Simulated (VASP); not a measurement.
Write the native input for VASP 6.6.1 that does the following.

| Item | Value |
| --- | --- |
| Task | single point |
| Functional | PBE |
| Potentials or basis | VASP PAW PBE potentials, release 64 (Ni) |
| Cutoff | 520 eV |
| k mesh | 12 × 12 × 17 |
| Occupations | fermi-dirac, width 0.1 eV |
| Spin | no spin polarisation |
| Dipole correction | no |
| Further INCAR settings | ALGO = Normal; EDIFF = 1e-07; NBANDS = 22 |

The structure of Ni lies in POSCAR:

```
Ni
1.0
    4.0464223156      0.0000000000      0.0000000000
   -2.0232111578      3.5043045197      0.0000000000
    0.0000000000      0.0000000000      2.4343691554
Ni
3
Direct
    0.0000000000      1.0000000000      1.0000000000
    0.3333333333      0.6666666667      0.5000000000
    0.6666666667      0.3333333333      0.5000000000
```

This isn't the form of Ni at room conditions, which is fcc.

The input as run:

INCAR

```
SYSTEM = Ni
PREC = Accurate
ENCUT = 520
EDIFF = 1E-7
ISMEAR = -1
SIGMA = 0.1
LREAL = .FALSE.
LASPH = .TRUE.
NELM = 60
ALGO = Normal
ISIF = 2
LWAVE = .FALSE.
LCHARG = .FALSE.
GGA = PE
NBANDS = 22
```

KPOINTS

```
Automatic mesh
0
G
  12 12 17
  0 0 0
```

Potentials or basis: VASP PAW PBE potentials, release 64 (Ni).

Launch:

```console
$ cat potpaw_PBE.64/Ni/POTCAR > POTCAR
$ mpirun -np 1 vasp_std > vasp.out
```

Results of the run:

| Quantity | Value |
| --- | --- |
| Pressure | -6.7 GPa |
| Band gap on the k mesh | zero (bands 15 and 16 overlap by 0.55 eV) |

Caveat: the cell stands under tension; the run has no spin polarisation.

Run time: 48 s on 1 thread of AMD EPYC 9R45 96-Core Processor (Zen 5), with other jobs on the host, peak memory 0.19 GiB.
